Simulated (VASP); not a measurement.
Input of a VASP 6.6.1 run:

The input INCAR:

```
ALGO = Normal
EDIFF = 1E-6
ENCUT = 520
GGA = PE
ISIF = 2
ISMEAR = 0
LASPH = T
LCHARG = F
LREAL = F
LWAVE = F
NBANDS = 21
NELM = 100
PREC = Accurate
SIGMA = 0.05
```

The input KPOINTS:

```
k-points
0
Gamma
  10 10 10
```

The input POSCAR:

```
PbF2
1.0
    2.1210841894      1.2246085277      3.4660246807
   -2.1210841894      1.2246085277      3.4660246807
    0.0000000000     -2.4492170554      3.4660246807
Pb F
1 2
Direct
    0.0117864251     -0.0117864251      0.0000000000
    0.2499510902      0.2499510902      0.2499510902
    0.7500489098      0.7500489098      0.7500489098
```

Potentials or basis: VASP PAW PBE potentials, release 64 (Pb_d, F).

Launch:

```console
$ cat potpaw_PBE.64/Pb_d/POTCAR potpaw_PBE.64/F/POTCAR > POTCAR
$ mpirun -np 1 vasp_std > vasp.out
```

(1) Estimate the band gap on the k mesh.

(2) Predict the largest force.

(3) What does it give for the pressure?

Answers

(1) 4.43 eV (least direct gap 4.56 eV).

(2) 0.055 eV/Å.

(3) -0.2 GPa.

Caveat: the cell differs from its parent crystal (atom 1 (Pb) moved 0.05 Å along x); spin-orbit coupling is left out, which moves the levels of the heavy elements.

Run time: the PBE single point behind this (3 atoms in its input) took 81 s of wall time on one MPI rank of Intel Xeon 6975P-C (Granite Rapids). The host was shared, so the time is rough.
